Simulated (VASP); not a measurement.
# HRh6 in VASP: further runs

The runs below take HRh6 through single point, with PBE.

All numbers are computed with VASP 6.6.1; they aren't measurements. Logs are shortened: lines on timing, memory, paths and dates and some standing lists are left out, and cuts for length are marked.

## (1) The cell of the first run

The cell holds a slab with vacuum, 14 atoms: a = 5.417 Å, b = 5.417 Å, c = 22.297 Å, α = 90.00°, β = 90.00°, γ = 120.00°.

## (2) Single point, PBE

File INCAR:

```
SYSTEM = HRh6
  PREC = Accurate
  ENCUT = 520
  EDIFF = 1E-6
  ISMEAR = 0
  SIGMA = 0.1
  LREAL = .FALSE.
  LASPH = .TRUE.
  NELM = 100
  ALGO = Normal
  ISIF = 2
  LWAVE = .FALSE.
  LCHARG = .FALSE.
  LDIPOL = .TRUE.
  IDIPOL = 3
  DIPOL = 0.5 0.5 0.297
  GGA = PE
  NBANDS = 104
```

File KPOINTS:

```
Automatic mesh
0
G
  6 6 1
  0 0 0
```

File POSCAR:

```
HRh6
1.0
    5.4165863251      0.0000000000      0.0000000000
   -2.7082931626      4.6909013593      0.0000000000
    0.0000000000      0.0000000000     22.2966119230
Rh H
12 2
Direct
    0.3333333333      0.1666666667      0.1793994538
    0.3333333333      0.6666666667      0.1793994538
    0.8333333333      0.1666666667      0.1793994538
    0.8333333333      0.6666666667      0.1793994538
    0.1666666667      0.3333333333      0.2757769167
    0.1666666667      0.8333333333      0.2757769167
    0.6666666667      0.3333333333      0.2757769167
    0.6666666667      0.8333333333      0.2757769167
    0.0000000000      0.0000000000      0.3721019118
    0.0000000000      0.5000000000      0.3721019118
    0.5000000000      0.0000000000      0.3721019118
    0.5000000000      0.5000000000      0.3721019118
    0.2100290039      0.4200580078      0.4209882629
    0.2899709961      0.5799419922      0.4209882629
```

Potentials or basis: VASP PAW PBE potentials, release 64 (Rh_pv, H).

Command:

```
cat potpaw_PBE.64/Rh_pv/POTCAR potpaw_PBE.64/H/POTCAR > POTCAR
mpirun -np 1 vasp_std > vasp.out
```

OUTCAR:

```text
SYSTEM = HRh6
   PREC = Accurate
   ENCUT = 520
   EDIFF = 1E-6
   ISMEAR = 0
   LREAL = .FALSE.
   LASPH = .TRUE.
   NELM = 100
   ISIF = 2
   GGA = PE

 ion  position               nearest neighbor table
   1  0.333  0.167  0.179-   5 2.66   7 2.66   6 2.66   4 2.71   4 2.71   3 2.71   3 2.71   2 2.71
                             2 2.71
   2  0.333  0.667  0.179-   6 2.66   8 2.66   5 2.66   3 2.71   3 2.71   4 2.71   4 2.71   1 2.71
                             1 2.71
   3  0.833  0.167  0.179-   7 2.66   5 2.66   8 2.66   2 2.71   2 2.71   1 2.71   1 2.71   4 2.71
                             4 2.71
   4  0.833  0.667  0.179-   8 2.66   6 2.66   7 2.66   1 2.71   1 2.71   2 2.71   2 2.71   3 2.71
                             3 2.71
   5  0.167  0.333  0.276-  12 2.66   9 2.66  10 2.66   1 2.66   3 2.66   2 2.66   8 2.71   8 2.71
                             7 2.71   7 2.71   6 2.71   6 2.71
   6  0.167  0.833  0.276-  11 2.66  10 2.66   9 2.66   2 2.66   4 2.66   1 2.66   7 2.71   7 2.71
                             8 2.71   8 2.71   5 2.71   5 2.71
   7  0.667  0.333  0.276-  10 2.66  11 2.66  12 2.66   3 2.66   1 2.66   4 2.66   6 2.71   6 2.71
                             5 2.71   5 2.71   8 2.71   8 2.71
   8  0.667  0.833  0.276-   9 2.66  12 2.66  11 2.66   4 2.66   2 2.66   3 2.66   5 2.71   5 2.71
                             6 2.71   6 2.71   7 2.71   7 2.71
   9  0.000  0.000  0.372-   8 2.66   5 2.66   6 2.66  12 2.71  12 2.71  11 2.71  11 2.71  10 2.71
                            10 2.71
  10  0.000  0.500  0.372-  14 1.78  13 1.78   7 2.66   6 2.66   5 2.66  11 2.71  11 2.71  12 2.71
                            12 2.71   9 2.71   9 2.71
  11  0.500  0.000  0.372-   6 2.66   7 2.66   8 2.66  10 2.71  10 2.71   9 2.71   9 2.71  12 2.71
                            12 2.71
  12  0.500  0.500  0.372-  13 1.78  14 1.78   5 2.66   8 2.66   7 2.66   9 2.71   9 2.71  10 2.71
                            10 2.71  11 2.71  11 2.71
  13  0.210  0.420  0.421-  14 0.75  12 1.78  10 1.78
  14  0.290  0.580  0.421-  13 0.75  10 1.78  12 1.78

  LATTYP: Found a hexagonal cell.
 ALAT       =     5.4165863251
 C/A-ratio  =     4.1163586408

  Lattice vectors:

 A1 = (   5.4165863251,   0.0000000000,   0.0000000000)
 A2 = (  -2.7082931626,   4.6909013593,   0.0000000000)
 A3 = (   0.0000000000,   0.0000000000,  22.2966119230)

Analysis of symmetry for initial positions (statically):
=====================================================================
 Subroutine PRICEL returns:
 Original cell was already a primitive cell.

 Routine SETGRP: Setting up the symmetry group for a
 hexagonal supercell.

 Subroutine GETGRP returns: Found  2 space group operations
 (whereof  2 operations were pure point group operations)
 out of a pool of 24 trial point group operations.

The static configuration has the point symmetry C_1h.

Analysis of symmetry for dynamics (positions and initial velocities):
=====================================================================
 Subroutine PRICEL returns:
 Original cell was already a primitive cell.

 Routine SETGRP: Setting up the symmetry group for a
 hexagonal supercell.

 Subroutine GETGRP returns: Found  2 space group operations
 (whereof  2 operations were pure point group operations)
 out of a pool of 24 trial point group operations.

The dynamic configuration has the point symmetry C_1h.

 Subroutine INISYM returns: Found  2 space group operations
 (whereof  2 operations are pure point group operations),
 and found     1 'primitive' translations

----------------------------------------------------------------------------------------

                                     Primitive cell

  volume of cell :     566.5273

  direct lattice vectors                    reciprocal lattice vectors
     5.416586325  0.000000000  0.000000000     0.184618123  0.106589323  0.000000000
    -2.708293163  4.690901359  0.000000000     0.000000000  0.213178646  0.000000000
     0.000000000  0.000000000 22.296611923     0.000000000  0.000000000  0.044849863

  length of vectors
     5.416586325  5.416586325 22.296611923     0.213178646  0.213178646  0.044849863

  position of ions in fractional coordinates (direct lattice)
     0.333333333  0.166666667  0.179399454
     0.333333333  0.666666667  0.179399454
     0.833333333  0.166666667  0.179399454
[... 47 lines left out ...]
  Shift w.r.t. Gamma in fractional coordinates (k-lattice)
     0.000000000  0.000000000  0.000000000

 Subroutine IBZKPT returns following result:
 ===========================================

 Found     13 irreducible k-points:

 Following reciprocal coordinates:
            Coordinates               Weight
  0.000000  0.000000  0.000000      1.000000
  0.166667 -0.000000  0.000000      4.000000
  0.000000  0.166667  0.000000      2.000000
  0.333333 -0.000000  0.000000      4.000000
  0.000000  0.333333  0.000000      2.000000
  0.500000  0.000000  0.000000      2.000000
  0.000000  0.500000  0.000000      1.000000
  0.166667  0.166667  0.000000      4.000000
 -0.333333  0.166667  0.000000      2.000000
  0.333333  0.166667  0.000000      4.000000
 -0.166667  0.500000  0.000000      4.000000
  0.500000  0.333333  0.000000      4.000000
  0.333333  0.333333  0.000000      2.000000
   k-points           NKPTS =     13   k-points in BZ     NKDIM =     13   number of bands    NBANDS=    104
   number of dos      NEDOS =    301   number of ions     NIONS =     14
   total plane-waves  NPLWV = 268800
   dimension x,y,z NGX =    40 NGY =   40 NGZ =  168
   dimension x,y,z NGXF=    80 NGYF=   80 NGZF=  336
   ions per type =              12   2
   NGX,Y,Z   is equivalent  to a cutoff of  12.28, 12.28, 12.53 a.u.
   NGXF,Y,Z  is equivalent  to a cutoff of  24.55, 24.55, 25.05 a.u.
 SYSTEM =  HRh6
   PREC   = accura    normal or accurate (medium, high low for compatibility)
   ISTART =      0    job   : 0-new  1-cont  2-samecut
   ICHARG =      2    charge: 1-file 2-atom 10-const
   ISPIN  =      1    spin polarized calculation?
   LNONCOLLINEAR =      F non collinear calculations
   LSORBIT =      F    spin-orbit coupling
   LASPH  =      T    aspherical Exc in radial PAW
   ENCUT  =  520.0 eV  38.22 Ry    6.18 a.u.  10.07 10.07 41.46*2*pi/ulx,y,z
   NELM   =    100;   NELMIN=  2; NELMDL= -5     # of ELM steps
   EDIFF  = 0.1E-05   stopping-criterion for ELM
   LREAL  =      F    real-space projection
[... 7 lines left out ...]
   TEBEG  =    0.0;   TEEND  =   0.0 temperature during run
   PSTRESS=    0.0 pullay stress
   NELECT =     182.0000    total number of electrons
   NUPDOWN=      -1.0000    fix difference up-down
   EMIN   =  10.00;   EMAX   =-10.00  energy-range for DOS
   EFERMI =   0.00;   METHOD = LEGACY
   ISMEAR =     0;   SIGMA  =   0.10  broadening in eV -4-tet -1-fermi 0-gaus
   EFERMI_NEDOS =   21; number of points for ismear=-14 and -15
   IALGO  =     38    algorithm
   IMIX   =      4    mixing-type and parameters
     AMIX     =   0.40;   BMIX     =  1.00
     AMIX_MAG =   1.60;   BMIX_MAG =  1.00
  volume/ion in A,a.u.               =      40.47       273.08
  Fermi-wavevector in a.u.,A,eV,Ry     =   1.121222  2.118803 17.104417  1.257139
  Thomas-Fermi vector in A             =   2.257874
   LORBIT       =      0    0 simple, 1 ext, 2 COOP (PROOUT), +10 PAW based schemes
   GGA     = PE    functional components
   LHFCALC =     F    Hartree Fock is set to
   AEXX    =    0.0000 exact exchange contribution
   IVDW    =     0    specifies the selected vdW correction
   LEPSILON=     F    determine dielectric tensor
   LRPA    =     F    only Hartree local field effects (RPA)
 non-spin polarized calculation
 Gauss-broadening in eV      SIGMA  =   0.10
  energy-cutoff  :      520.00
  volume of cell :      566.53
 maximum number of plane-waves:     15300
   NGX = 21   NGY = 21   NGZ = 83

 dipolmoment           0.000000      0.000000      0.232545 electrons x Angstroem

 number of electron     182.0000013 magnetization

 dipolmoment           0.000000      0.000000     -0.048333 electrons x Angstroem

 Free energy of the ion-electron system (eV)
  ---------------------------------------------------
  ext. energy  EPLUGINS =         0.00000000
  ---------------------------------------------------
  free energy    TOTEN  =       -86.97996181 eV

  energy without entropy =      -86.87854139  energy(sigma->0) =      -86.92925160

 E-fermi :   0.1260     XC(G=0):  -5.0097

 val. band max:        0.1175189252   @ k =   0.0000   0.1667   0.0000
 cond. band min:       0.1285199974   @ k =   0.3333   0.3333   0.0000
 fundamental gap:      0.0110010722
 Fermi energy:         0.1260091291

 k-point     1 :       0.0000    0.0000    0.0000
  band No.  band energies     occupation
      1     -46.9738      2.00000
      2     -46.9646      2.00000
      3     -46.9594      2.00000
      4     -46.8983      2.00000
      5     -46.8533      2.00000
      6     -46.8032      2.00000
[... 1367 lines left out ...]
    102       0.7356      0.00000
    103       2.1427      0.00000
 [bands above 103 left out]

------------------------ aborting loop because EDIFF is reached ----------------------------------------

 vacuum level on the upper side and lower side of the slab       (xc-potential included)        -0.284         0.057

  FORCE on cell =-STRESS in cart. coord.  units (eV):
  Direction    XX          YY          ZZ          XY          YZ          ZX
  --------------------------------------------------------------------------------------
  -------------------------------------------------------------------------------------
  Total       -1.9490334      0.4586096      4.0064746     -0.0000000     -0.0729704      0.0000000
  in kB       -5.5119975      1.2969788     11.3305797     -0.0000000     -0.2063653      0.0000000
  external PRESSURE =       2.3718537 kB  Pullay stress =       0.0000000 kB

 VOLUME and BASIS-vectors are now :
 -----------------------------------------------------------------------------
  energy-cutoff  :      520.00
  volume of cell :      566.53
      direct lattice vectors                 reciprocal lattice vectors
     5.416586325  0.000000000  0.000000000     0.184618123  0.106589323  0.000000000
    -2.708293163  4.690901359  0.000000000     0.000000000  0.213178646  0.000000000
     0.000000000  0.000000000 22.296611923     0.000000000  0.000000000  0.044849863

 POSITION                                       TOTAL-FORCE (eV/Angst)
 -----------------------------------------------------------------------------------
      1.35415      0.78182      4.00000        -0.090487      0.015410     -0.103617
     -0.00000      3.12727      4.00000         0.000000     -0.041749     -0.065288
      4.06244      0.78182      4.00000         0.090487      0.015410     -0.103617
      2.70829      3.12727      4.00000         0.000000     -0.001746      0.007823
      0.00000      1.56363      6.14889         0.000000     -0.092150     -0.334908
     -1.35415      3.90908      6.14889        -0.054604      0.067906     -0.194148
      2.70829      1.56363      6.14889        -0.000000      0.031452      0.171540
      1.35415      3.90908      6.14889         0.054604      0.067906     -0.194148
      0.00000      0.00000      8.29661         0.000000     -0.381408     -0.106586
     -1.35415      2.34545      8.29661        -1.256470     -0.080644     -0.283741
      2.70829      0.00000      8.29661        -0.000000      0.449205     -0.163123
      1.35415      2.34545      8.29661         1.256470     -0.080644     -0.283741
     -0.00000      1.97045      9.38661         0.000000     -4.632968      0.784448
     -0.00000      2.72045      9.38661        -0.000000      4.664020      0.869105
 -----------------------------------------------------------------------------------
    total drift:                                0.000000      0.000046      0.000980

  FREE ENERGIE OF THE ION-ELECTRON SYSTEM (eV)
  ---------------------------------------------------
  free  energy   TOTEN  =       -86.9799618053 eV

  energy  without entropy=      -86.8785413855  energy(sigma->0) =      -86.92925160

 vacuum level on the upper side and lower side of the slab         4.722         5.067
```

Run time: 56 min. Hardware: 1 thread of Intel Xeon Platinum 8488C (Sapphire Rapids), shared host; peak memory 0.9 GiB.

Results:

* Free energy: -86.9800 eV
* Largest force: 4.744 eV/Å
* Band gap on the k mesh: zero (bands 91 and 92 overlap by 0.86 eV)

Forces on the atoms (eV/Å):
```
Rh  -0.090  0.015 -0.104
Rh   0.000 -0.042 -0.065
Rh   0.090  0.015 -0.104
Rh   0.000 -0.002  0.008
Rh   0.000 -0.092 -0.335
Rh  -0.055  0.068 -0.194
Rh   0.000  0.031  0.172
Rh   0.055  0.068 -0.194
Rh   0.000 -0.381 -0.107
Rh  -1.256 -0.081 -0.284
Rh   0.000  0.449 -0.163
Rh   1.256 -0.081 -0.284
H    0.000 -4.633  0.784
H    0.000  4.664  0.869
```

Levels at points of the mesh, in eV from the Fermi level:
```csv
k point,band 88,band 89,band 90,band 91,band 92,band 93,band 94,band 95,band 96,band 97
"(0.00, 0.00, 0.00)",0.24,0.37,0.37,0.50,0.50,0.53,0.55,0.80,0.86,0.90
"(0.50, 0.00, 0.00)",-0.81,-0.69,-0.46,-0.40,-0.36,-0.33,-0.17,0.16,0.25,0.43
"(0.00, 0.50, 0.00)",-0.90,-0.82,-0.52,-0.40,-0.34,-0.33,-0.14,0.17,0.27,0.37
```

## (3) Single point, PBE

INCAR is that of step 2.

KPOINTS is that of step 2.

POSCAR is that of step 2.

Potentials or basis: VASP PAW PBE potentials, release 64 (Rh_pv, H).

Command:

```
cat potpaw_PBE.64/Rh_pv/POTCAR potpaw_PBE.64/H/POTCAR > POTCAR
mpirun -np 1 vasp_std > vasp.out
```

It took 49 min on 1 thread of AMD EPYC 7R13 (Zen 3), shared host; peak memory 0.87 GiB.

It converged, with:

```
Free energy            : -86.9800 eV
Largest force          : 4.744 eV/Å
Band gap on the k mesh : zero (bands 91 and 92 overlap by 0.86 eV)
```

Forces in eV/Å, atoms in the order of the input:
```
Rh  -0.090  0.015 -0.104
Rh   0.000 -0.042 -0.065
Rh   0.090  0.015 -0.104
Rh   0.000 -0.002  0.008
Rh   0.000 -0.092 -0.335
Rh  -0.055  0.068 -0.194
Rh   0.000  0.031  0.172
Rh   0.055  0.068 -0.194
Rh   0.000 -0.381 -0.107
Rh  -1.256 -0.081 -0.284
Rh   0.000  0.449 -0.163
Rh   1.256 -0.081 -0.284
H    0.000 -4.633  0.784
H    0.000  4.664  0.869
```

Levels at points of the mesh, in eV from the Fermi level:
| k point | band 90 | band 91 | band 92 | band 93 | band 94 | band 95 |
| --- | --- | --- | --- | --- | --- | --- |
| (0.00, 0.00, 0.00) | 0.37 | 0.50 | 0.50 | 0.53 | 0.55 | 0.80 |
| (0.50, 0.00, 0.00) | -0.46 | -0.40 | -0.36 | -0.33 | -0.17 | 0.16 |
| (0.00, 0.50, 0.00) | -0.52 | -0.40 | -0.34 | -0.33 | -0.14 | 0.17 |
